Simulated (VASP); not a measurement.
# Sc2AlN2 (P6/mmm) in VASP: relaxation of cell and atoms with PBE

Aim: the relaxation of cell and atoms of Sc2AlN2 with PBE.

All numbers are computed with VASP 6.6.1; they aren't measurements. Logs are shortened: lines on timing, memory, paths and dates and some standing lists are left out, and cuts for length are marked.

## (1) The cell of the first run

Symmetry: P6/mmm, No. 191, hexagonal system. The conventional cell has a = 4.247 Å, b = 4.247 Å, c = 4.825 Å, α = 90.00°, β = 90.00°, γ = 120.00°. Sc (site symmetry -6m2) has 3 Sc at 2.45 Å and 6 N at 2.55 Å within 3.2 Å. Within 2.3 Å of Al (site symmetry 6/mmm) lie 2 N at 1.71 Å. Within 1.9 Å of N (site symmetry 6mm) lie 1 N at 1.40 Å and 1 Al at 1.71 Å.

The cell was generated, and may not be a known phase.

## (2) Relaxation of cell and atoms, PBE

INCAR

```
ALGO     = Normal         # electronic algorithm
EDIFF    = 1E-7           # SCF threshold, eV
EDIFFG   = -0.08          # ionic threshold
ENCUT    = 600            # plane-wave cutoff, eV
GGA      = PE             # functional
GGA_COMPAT= False        
IBRION   = 2              # ionic algorithm
ISIF     = 3              # what is computed and relaxed
ISMEAR   = 0              # smearing method
LASPH    = True           # aspherical terms in the spheres
LCHARG   = False          # write CHGCAR
LREAL    = False          # projectors in reciprocal space
LWAVE    = False          # write WAVECAR
NELM     = 120            # most SCF steps
NELMIN   = 4            
NSW      = 36             # ionic steps
PREC     = Accurate       # precision mode
SIGMA    = 0.2            # smearing width, eV
```

KPOINTS

```
k-points
0
Gamma
  4 4 4
```

POSCAR

```
Sc2AlN2
1.0
    4.2468986900      0.0000000000      0.0000000000
   -2.1234493400      3.6779221500      0.0000000000
    0.0000000000      0.0000000000      4.8246585500
Sc Al N
2 1 2
Direct
    0.3333333300      0.6666666700      0.5000000000
    0.6666666700      0.3333333300      0.5000000000
    0.0000000000      0.0000000000      0.0000000000
    0.0000000000      0.0000000000      0.6455055100
    0.0000000000      0.0000000000      0.3544944900
```

Potentials or basis: VASP PAW PBE potentials, release 64 (Sc_sv, Al, N).

The run is started by

```console
> cat potpaw_PBE.64/Sc_sv/POTCAR potpaw_PBE.64/Al/POTCAR potpaw_PBE.64/N/POTCAR > POTCAR
> mpirun -np 1 vasp_std > vasp.out
```

OUTCAR:

```text
EDIFF = 1E-7
   EDIFFG = -0.08
   ENCUT = 600
   GGA = PE
   IBRION = 2
   ISIF = 3
   ISMEAR = 0
   LASPH = True
   LREAL = False
   NELM = 120
   NELMIN = 4
   NSW = 36
   PREC = Accurate

 ion  position               nearest neighbor table
   1  0.333  0.667  0.500-   2 2.45   2 2.45   2 2.45   5 2.55   4 2.55   5 2.55   4 2.55   5 2.55
                             4 2.55
   2  0.667  0.333  0.500-   1 2.45   1 2.45   1 2.45   5 2.55   4 2.55   4 2.55   5 2.55   4 2.55
                             5 2.55
   3  0.000  0.000  0.000-   4 1.71   5 1.71
   4  0.000  0.000  0.646-   5 1.40   3 1.71   1 2.55   2 2.55   1 2.55   2 2.55   2 2.55   1 2.55

   5  0.000  0.000  0.354-   4 1.40   3 1.71   1 2.55   2 2.55   1 2.55   2 2.55   2 2.55   1 2.55

  LATTYP: Found a hexagonal cell.
 ALAT       =     4.2468986900
 C/A-ratio  =     1.1360427696

  Lattice vectors:

 A1 = (   4.2468986900,   0.0000000000,   0.0000000000)
 A2 = (  -2.1234493400,   3.6779221500,   0.0000000000)
 A3 = (   0.0000000000,   0.0000000000,   4.8246585500)

Analysis of symmetry for initial positions (statically):
=====================================================================
 Subroutine PRICEL returns:
 Original cell was already a primitive cell.

 Routine SETGRP: Setting up the symmetry group for a
 hexagonal supercell.

 Subroutine GETGRP returns: Found 24 space group operations
 (whereof 24 operations were pure point group operations)
 out of a pool of 24 trial point group operations.

The static configuration has the point symmetry D_6h.

Analysis of symmetry for dynamics (positions and initial velocities):
=====================================================================
 Subroutine PRICEL returns:
 Original cell was already a primitive cell.

 Routine SETGRP: Setting up the symmetry group for a
 hexagonal supercell.

 Subroutine GETGRP returns: Found 24 space group operations
 (whereof 24 operations were pure point group operations)
 out of a pool of 24 trial point group operations.

The dynamic configuration has the point symmetry D_6h.

 Subroutine INISYM returns: Found 24 space group operations
 (whereof 24 operations are pure point group operations),
 and found     1 'primitive' translations

----------------------------------------------------------------------------------------

                                     Primitive cell

  volume of cell :      75.3600

  direct lattice vectors                    reciprocal lattice vectors
     4.246898690  0.000000000  0.000000000     0.235465942  0.135946325  0.000000000
    -2.123449340  3.677922150  0.000000000     0.000000000  0.271892650  0.000000000
     0.000000000  0.000000000  4.824658550     0.000000000  0.000000000  0.207268554

  length of vectors
     4.246898690  4.246898685  4.824658550     0.271892650  0.271892650  0.207268554

  position of ions in fractional coordinates (direct lattice)
     0.333333330  0.666666670  0.500000000
     0.666666670  0.333333330  0.500000000
     0.000000000  0.000000000  0.000000000
     0.000000000  0.000000000  0.645505510
     0.000000000  0.000000000  0.354494490

  ion indices of the primitive-cell ions
   primitive index   ion index
                 1           1
                 2           2
                 3           3
                 4           4
                 5           5

----------------------------------------------------------------------------------------

 KPOINTS: k-points

Automatic generation of k-mesh.
 Grid dimensions read from file:
 generate k-points for:    4    4    4

 Generating k-lattice:

  Cartesian coordinates                     Fractional coordinates (reciprocal lattice)
     0.058866485  0.033986581  0.000000000     0.250000000  0.000000000  0.000000000
     0.000000000  0.067973163  0.000000000     0.000000000  0.250000000  0.000000000
     0.000000000  0.000000000  0.051817138     0.000000000  0.000000000  0.250000000

  Length of vectors
     0.067973162  0.067973163  0.051817138

  Shift w.r.t. Gamma in fractional coordinates (k-lattice)
     0.000000000  0.000000000  0.000000000

 Subroutine IBZKPT returns following result:
 ===========================================

 Found     12 irreducible k-points:

 Following reciprocal coordinates:
            Coordinates               Weight
  0.000000  0.000000  0.000000      1.000000
  0.250000 -0.000000  0.000000      6.000000
  0.500000 -0.000000  0.000000      3.000000
  0.250000  0.250000  0.000000      6.000000
  0.000000  0.000000  0.250000      2.000000
  0.250000 -0.000000  0.250000     12.000000
  0.500000 -0.000000  0.250000      6.000000
  0.250000  0.250000  0.250000     12.000000
  0.000000  0.000000  0.500000      1.000000
  0.250000 -0.000000  0.500000      6.000000
  0.500000 -0.000000  0.500000      3.000000
  0.250000  0.250000  0.500000      6.000000
   k-points           NKPTS =     12   k-points in BZ     NKDIM =     12   number of bands    NBANDS=     21
   number of dos      NEDOS =    301   number of ions     NIONS =      5
   total plane-waves  NPLWV =  51840
   dimension x,y,z NGX =    36 NGY =   36 NGZ =   40
   dimension x,y,z NGXF=    72 NGYF=   72 NGZF=   80
   ions per type =               2   1   2
   NGX,Y,Z   is equivalent  to a cutoff of  14.09, 14.09, 13.78 a.u.
   NGXF,Y,Z  is equivalent  to a cutoff of  28.18, 28.18, 27.57 a.u.
 SYSTEM =  unknown system
   PREC   = accura    normal or accurate (medium, high low for compatibility)
   ISTART =      0    job   : 0-new  1-cont  2-samecut
   ICHARG =      2    charge: 1-file 2-atom 10-const
   ISPIN  =      1    spin polarized calculation?
   LNONCOLLINEAR =      F non collinear calculations
   LSORBIT =      F    spin-orbit coupling
   LASPH  =      T    aspherical Exc in radial PAW
   ENCUT  =  600.0 eV  44.10 Ry    6.64 a.u.   8.48  8.48  9.64*2*pi/ulx,y,z
   NELM   =    120;   NELMIN=  4; NELMDL= -5     # of ELM steps
   EDIFF  = 0.1E-06   stopping-criterion for ELM
   LREAL  =      F    real-space projection
   EDIFFG = -.8E-01   stopping-criterion for IOM
   NSW    =     36    number of steps for IOM
   IBRION =      2    ionic relax: 0-MD 1-quasi-New 2-CG
   NFREE  =      1    steps in history (QN), initial steepest desc. (CG)
   ISIF   =      3    stress and relaxation
   ISYM   =      2    0-nonsym 1-usesym 2-fastsym
   POTIM  = 0.5000    time-step for ionic-motion
   TEBEG  =    0.0;   TEEND  =   0.0 temperature during run
   PSTRESS=    0.0 pullay stress
   NELECT =      35.0000    total number of electrons
   NUPDOWN=      -1.0000    fix difference up-down
   EMIN   =  10.00;   EMAX   =-10.00  energy-range for DOS
   EFERMI =   0.00;   METHOD = LEGACY
   ISMEAR =     0;   SIGMA  =   0.20  broadening in eV -4-tet -1-fermi 0-gaus
   EFERMI_NEDOS =   21; number of points for ismear=-14 and -15
   IALGO  =     38    algorithm
   IMIX   =      4    mixing-type and parameters
     AMIX     =   0.40;   BMIX     =  1.00
     AMIX_MAG =   1.60;   BMIX_MAG =  1.00
  volume/ion in A,a.u.               =      15.07       101.71
  Fermi-wavevector in a.u.,A,eV,Ry     =   1.267799  2.395793 21.868849  1.607315
  Thomas-Fermi vector in A             =   2.400928
   LORBIT       =      0    0 simple, 1 ext, 2 COOP (PROOUT), +10 PAW based schemes
   GGA     = PE    functional components
   LHFCALC =     F    Hartree Fock is set to
   AEXX    =    0.0000 exact exchange contribution
   IVDW    =     0    specifies the selected vdW correction
   LEPSILON=     F    determine dielectric tensor
   LRPA    =     F    only Hartree local field effects (RPA)
 conjugate gradient relaxation of ions
 non-spin polarized calculation
 Gauss-broadening in eV      SIGMA  =   0.20
  energy-cutoff  :      600.00
  volume of cell :       75.36
 maximum number of plane-waves:      2557
 NGX is ok and might be reduce to    36

--------------------------------------- Ionic step        1  -------------------------------------------

 number of electron      35.0000001 magnetization

 Free energy of the ion-electron system (eV)
  ---------------------------------------------------
  ext. energy  EPLUGINS =         0.00000000
  ---------------------------------------------------
  free energy    TOTEN  =       -29.31945738 eV

  energy without entropy =      -29.22988070  energy(sigma->0) =      -29.27466904

------------------------ aborting loop because EDIFF is reached ----------------------------------------

  FORCE on cell =-STRESS in cart. coord.  units (eV):
  Direction    XX          YY          ZZ          XY          YZ          ZX
  --------------------------------------------------------------------------------------
  -------------------------------------------------------------------------------------
  Total        2.5124780      2.5124780      3.9077302      0.0000000      0.0000000     -0.0000000
  in kB       53.4160573     53.4160572     83.0795503      0.0000001      0.0000000     -0.0000000
  external PRESSURE =      63.3038883 kB  Pullay stress =       0.0000000 kB
[... 258 lines left out ...]
  energy  without entropy=      -29.5303233505  energy(sigma->0) =      -29.57007478

--------------------------------------- Ionic step        8  -------------------------------------------

 number of electron      34.9999997 magnetization

 E-fermi :   5.5703     XC(G=0): -10.0102

 val. band max:        5.5613977921   @ k =   0.5000  -0.0000   0.0000
 cond. band min:       5.5937498226   @ k =   0.2500  -0.0000   0.2500
 fundamental gap:      0.0323520305
 Fermi energy:         5.5702586751

 k-point     1 :       0.0000    0.0000    0.0000
  band No.  band energies     occupation
      1     -44.4625      2.00000
      2     -43.9311      2.00000
      3     -23.5879      2.00000
      4     -23.5879      2.00000
      5     -23.1771      2.00000
      6     -22.7754      2.00000
[... 313 lines left out ...]
  energy  without entropy=      -29.5325175195  energy(sigma->0) =      -29.57254263

--------------------------------------- Ionic step        9  -------------------------------------------

 number of electron      34.9999997 magnetization

 Free energy of the ion-electron system (eV)
  ---------------------------------------------------
  ext. energy  EPLUGINS =         0.00000000
  ---------------------------------------------------
  free energy    TOTEN  =       -29.61487039 eV

  energy without entropy =      -29.53542378  energy(sigma->0) =      -29.57514709

 E-fermi :   5.5388     XC(G=0):  -9.9953

 val. band max:        5.5348172592   @ k =   0.0000   0.0000   0.0000
 cond. band min:       5.5588682171   @ k =   0.2500  -0.0000   0.2500
 fundamental gap:      0.0240509578
 Fermi energy:         5.5388039217

 k-point     1 :       0.0000    0.0000    0.0000
  band No.  band energies     occupation
      1     -44.4911      2.00000
      2     -43.9761      2.00000
      3     -23.6049      2.00000
      4     -23.6049      2.00000
      5     -23.2105      2.00000
      6     -22.8202      2.00000
[... 309 lines left out ...]
  FREE ENERGIE OF THE ION-ELECTRON SYSTEM (eV)
  ---------------------------------------------------
  free  energy   TOTEN  =       -29.6148703919 eV

  energy  without entropy=      -29.5354237837  energy(sigma->0) =      -29.57514709

 reached required accuracy - stopping structural energy minimisation
```

Run time: 3.7 min. Hardware: 1 thread of Intel Xeon (Emerald Rapids), shared host; peak memory 0.24 GiB.

What came out:

```
Free energy                           : -29.6149 eV
Relaxed volume                        : 16.32 Å³/atom
Relaxed cell                          : a = 4.359 Å, b = 4.359 Å, c = 4.959 Å, α = 90.00°, β = 90.00°, γ = 120.00°
Space group after relaxing (to 0.1 Å) : P6/mmm (No. 191)
Energy gained by relaxing             : 59.1 meV/atom
Ionic steps                           : 9
Pressure after relaxing               : -0.1 GPa
Largest force after relaxing          : 0.034 eV/Å
Band gap on the k mesh                : zero (an odd number of electrons rules out a gap without spin polarisation)
```

Forces on the atoms (eV/Å):
```
Sc   0.000  0.000  0.000
Sc   0.000  0.000  0.000
Al   0.000  0.000  0.000
N    0.000  0.000  0.034
N    0.000  0.000 -0.034
```

Step by step:
```csv
step,energy change (eV),largest force (eV/Å),pressure (GPa),volume (Å³)
1,0.0000,3.8262,6.33,75.36
2,2.3676,26.2518,17.02,82.04
3,-0.2214,1.5660,4.74,77.34
4,-0.2313,0.5555,4.79,76.98
5,-0.2851,0.4787,-0.93,82.07
6,-0.2904,0.2766,0.27,80.83
7,-0.2904,0.5669,-0.15,81.74
8,-0.2931,0.1367,0.05,81.29
9,-0.2954,0.0339,-0.12,81.59
```

Final structure:
```
Sc Al N
1.0
     4.35887    0.00000    0.00000
    -2.17943    3.77489    0.00000
     0.00000    0.00000    4.95860
Sc Al N
2 1 2
Cartesian
  0.0000 2.5166 2.4793
  2.1794 1.2583 2.4793
  0.0000 0.0000 0.0000
  0.0000 0.0000 3.1498
  0.0000 0.0000 1.8088
```

Levels at points of the mesh, in eV from the Fermi level:
```csv
k point,band 14,band 15,band 16,band 17,band 18,band 19,band 20,band 21
"(0.00, 0.00, 0.00)",-2.74,-2.26,-2.26,-0.33,0.00,0.00,1.03,1.03
"(0.50, 0.00, 0.00)",-3.10,-2.68,-1.94,-1.25,-0.28,-0.01,0.54,1.52
"(0.00, 0.00, 0.50)",-3.12,-2.78,-2.78,-0.42,-0.30,-0.30,0.52,1.11
"(0.50, 0.00, 0.50)",-4.08,-3.68,-1.39,-0.95,0.14,0.78,0.82,1.50
```

Caveat: the k points lie up to 0.42 Å⁻¹ apart in the final cell, too coarse for converged energies and pressures of a metal; the relaxation stopped at a loose force limit of 0.08 eV/Å, so its end isn't a converged minimum.

The gap in the log of VASP goes by the Fermi energy; the results here count the filled bands.